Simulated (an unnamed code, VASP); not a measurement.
**MgBe2SO2 in VASP and in the unnamed code**

```
Mg Be S O
1.0
     2.72879    0.00000    0.00000
    -1.36439    2.36320    0.00000
     0.00000    0.00000   12.07849
Mg Be S O
1 2 1 2
Direct
  0.00000 0.00000 0.44446
  0.00000 0.00000 0.74099
  0.33333 0.66667 0.22903
  0.66667 0.33333 0.02830
  0.00000 0.00000 0.26124
  0.33333 0.66667 0.73598
```

Change from the starting cell: species swapped into the Nb2CuCS2 type (P3m1, No. 156).

Alike in both runs: functional PBE; k mesh 6 × 6 × 2; occupations gaussian, width 0.1 eV; no spin polarisation.

The unnamed code relaxed the structure, and its values are those at the end. VASP's run is a single point on that final structure, the one shown.

|  | VASP | unnamed code |
| --- | --- | --- |
| version | VASP 6.6.1 | unnamed code |
| potentials or method | VASP PAW PBE potentials, release 64 (Mg, Be, S, O) | scalar-relativistic, plane waves, PAW |
| plane-wave cutoff (eV) | 520 | 420 |
| valence electrons in the cell | 24 | 32 |

```tsv
	VASP	unnamed code	unnamed code less VASP
gap on the k mesh at the Fermi level (eV)	none	none	-
pressure (GPa)	0.2	0.1	-0.06
rms of the force components (eV/Å)	0.003	0.007	+0.0036
```

A gap of «none» marks a metal or a gap that the smearing closes. VASP's potentials hold 24 valence electrons a cell and the unnamed code's 32, so a difference there can come from the potentials and not from the codes.

The k mesh is coarse, so the values compare programs but aren't converged.

How long it took:

|  | VASP | unnamed code |
| --- | --- | --- |
| wall time | not given | 38 s |
| run on | 1 core | 1 thread |
| processor | Intel Xeon Platinum 8559C (Emerald Rapids) | Intel Xeon 6975P-C (Granite Rapids) |
| launch command | `mpirun -np 1 vasp_std > vasp.out` | `dft run input.yaml --threads 1 --pin off --max-ram 2560MiB --backend cpu --events-out ev --progress --plain --runs-dir out` |

Each time is that of a single run on a host shared with other jobs, which can slow it. The unnamed code's time covers its whole relaxation, of 26 steps. The unnamed code was a development build.
